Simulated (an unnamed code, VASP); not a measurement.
## One calculation of Hg, two programs

```
Hg
1.0
     5.05563    0.00000    0.00000
     0.00000    5.05563    0.00000
     0.00000    0.00000    3.49775
Hg
4
Direct
  0.00000 0.00000 0.00000
  0.50000 0.50000 0.00000
  0.00000 0.50000 0.62500
  0.50000 0.00000 0.37500
```

Alike in both runs: task single point; functional r2SCAN; k mesh 5 × 5 × 7; occupations methfessel-paxton of order 1, width 0.081 eV; no spin polarisation.

|  | VASP | unnamed code |
| --- | --- | --- |
| version | VASP 6.6.1 | unnamed code |
| potentials or method | VASP PAW PBE potentials, release 64 (Hg) | PAW plane waves |
| plane-wave cutoff (eV) | 520 | 500 |
| valence electrons in the cell | 48 | 80 |

```csv
,VASP,unnamed code,unnamed code less VASP
pressure (GPa),10.6,9.8,-0.81
"traceless stress, the component that is largest in VASP (GPa)",-2.16,-1.99,+0.170
rms of the force components (eV/Å),0.318,0.294,-0.0248
```

VASP's potentials were made for PBE, not for r2SCAN. Atom by atom the forces differ by 0.025 eV/Å (rms over components). VASP's potentials hold 48 valence electrons a cell and the unnamed code's 80, so a difference there can come from the potentials and not from the codes.

Spin-orbit coupling is off throughout.
